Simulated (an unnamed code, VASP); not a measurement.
**CdSe in VASP and in the unnamed code**

INCAR

```
PREC = Accurate
ENCUT = 450
EDIFF = 1E-7
ISMEAR = 0
SIGMA = 0.02
LREAL = F
LASPH = T
NELM = 120
ALGO = Normal
ISIF = 2
LWAVE = F
LCHARG = F
GGA = PS
IBRION = 2
NSW = 60
EDIFFG = -0.002
GGA_COMPAT = F
NELMIN = 4
```

Contents of KPOINTS:

```
regular mesh
0
Gamma
  8 8 8
```

The input POSCAR:

```
CdSe
1.0
   -0.0273517782      3.0441321099      3.0714838881
    3.0441321099     -0.0273517782      3.0714838881
    3.0167803317      3.0167803317      0.0000000000
Cd Se
1 1
Direct
   -0.0016171502     -0.0016171502      0.0016171502
    0.2516171502      0.2516171502      0.2483828498
```

Input for the unnamed code:

```yaml
crystal:
  lattice:
    - [-0.0273517788, 3.0441321096, 3.0714838884]
    - [3.0441321096, -0.0273517788, 3.0714838884]
    - [3.0167803307, 3.0167803307, 0.0]
  atoms:
    - { symbol: Cd, position: [-0.0016171506, -0.0016171506, 0.0016171506] }
    - { symbol: Se, position: [0.2516171506, 0.2516171506, 0.2483828494] }
basis:
  ecutwfc: 420
kpoints:
  mp_grid: { grid: [8, 8, 8] }
hamiltonian:
  xc: pbesol
  pseudopotentials: { kind: paw, paw: { folder: soft_1 } }
scf:
  occupations: { method: gaussian, width: 0.02 }
output:
  forces: true
  stress: true
  eigenvalues: true
relax:
  adjacent_minimum: "off"
  f_tol: 0.002
  max_steps: 40
```

Change from the starting cell: strained cell.

Alike in both runs: task relaxation of the atoms; functional PBEsol; k mesh 8 × 8 × 8; occupations gaussian, width 0.02 eV; no spin polarisation.

```csv
,VASP,unnamed code
version,VASP 6.6.1,unnamed code
potentials or method,"VASP PAW PBE potentials, release 64 (Cd, Se)","scalar-relativistic, plane waves, PAW"
plane-wave cutoff (eV),450,420
valence electrons in the cell,18,36
```

|  | VASP | unnamed code | unnamed code less VASP |
| --- | --- | --- | --- |
| gap on the k mesh at the Fermi level, each at its own relaxed structure (eV) | 0.41 | 0.41 | -0.002 |

VASP's potentials were made for PBE, not for PBEsol, and the unnamed code warns of the same on its side. VASP's potentials hold 18 valence electrons a cell and the unnamed code's 36, so a difference there can come from the potentials and not from the codes. The unnamed code's warnings: stress scf threshold loose.

How long it took:

|  | VASP | unnamed code |
| --- | --- | --- |
| wall time | not given | 4.1 s |
| run on | 1 core | 4 threads |
| processor | Intel Xeon 8259CL | Intel Xeon 6975P-C (Granite Rapids) |
| launch command | `mpirun -np 1 vasp_std > vasp.out` | `dft run input.yaml --threads 4 --pin off --max-ram 10240MiB --backend cpu --events-out ev --progress --plain --runs-dir out` |

Each run was timed once on a shared host, so it is rough. The unnamed code's time covers its whole relaxation, of 3 steps. The unnamed code was a development build.
